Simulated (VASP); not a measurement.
Write the native input for VASP 6.6.1 that does the following.

```
Task                   : single point
Functional             : PBE
Potentials or basis    : VASP PAW PBE potentials, release 64 (Ba_sv, O)
Cutoff                 : 600 eV
k mesh                 : 6 × 6 × 4
Occupations            : gaussian, width 0.1 eV
Spin                   : collinear spin, ferromagnetic start
Starting moments       : [0.0, 1.0, 1.0, 1.0] μB
Dipole correction      : no
Further INCAR settings : ALGO = Normal; EDIFF = 1e-06; NBANDS = 26
```

The structure of BaO3 lies in POSCAR:

```
BaO3
1.0
    5.2451280999      0.0000000000      0.0000000000
    0.0000000000      5.2451280999      0.0000000000
    0.0000000000      0.0000000000      5.9052652716
Ba O
1 3
Direct
    0.0000000000      0.0000000000      0.5000000000
    0.5000000000      0.5000000000      0.0000000000
    0.0000000000      0.0000000000      0.8868090253
    0.0000000000      0.0000000000      0.1131909747
```

The cell was generated, and may not be a known phase.

These files were run (other wordings do the same):

INCAR

```
ALGO = Normal ; EDIFF = 1E-6
ENCUT = 600 ; GGA = PE
GGA_COMPAT = False ; ISIF = 2
ISMEAR = 0 ; ISPIN = 2
LASPH = True ; LCHARG = False
LORBIT = 11 ; LREAL = False
LWAVE = False ; MAGMOM = 0 1 1 1
NBANDS = 26 ; NELM = 200
PREC = Accurate ; SIGMA = 0.1
```

KPOINTS

```
k-points
0
Gamma
  6 6 4
```

Potentials or basis: VASP PAW PBE potentials, release 64 (Ba_sv, O).

The run is started by

```bash
$ cat potpaw_PBE.64/Ba_sv/POTCAR potpaw_PBE.64/O/POTCAR > POTCAR
$ mpirun -np 1 vasp_std > vasp.out
```

Results of the run:

The pressure is 1.0 GPa, the largest force is 0.260 eV/Å and the band gap on the k mesh is zero (filled and empty bands overlap). The net moment is 2.00 μB per cell. The site moments are Ba -0.02; O +1.12, +0.24 (each value once) μB and the valence electrons inside the program's atomic spheres are Ba 7.99; O 4.65, 4.95 (each value once).

Caveat: spin-orbit coupling is left out, which moves the levels of the heavy elements.

Wall time 4.9 min on 1 thread of Oxide Virtual Turin-like Processor, on a shared host, peak memory 0.45 GiB.
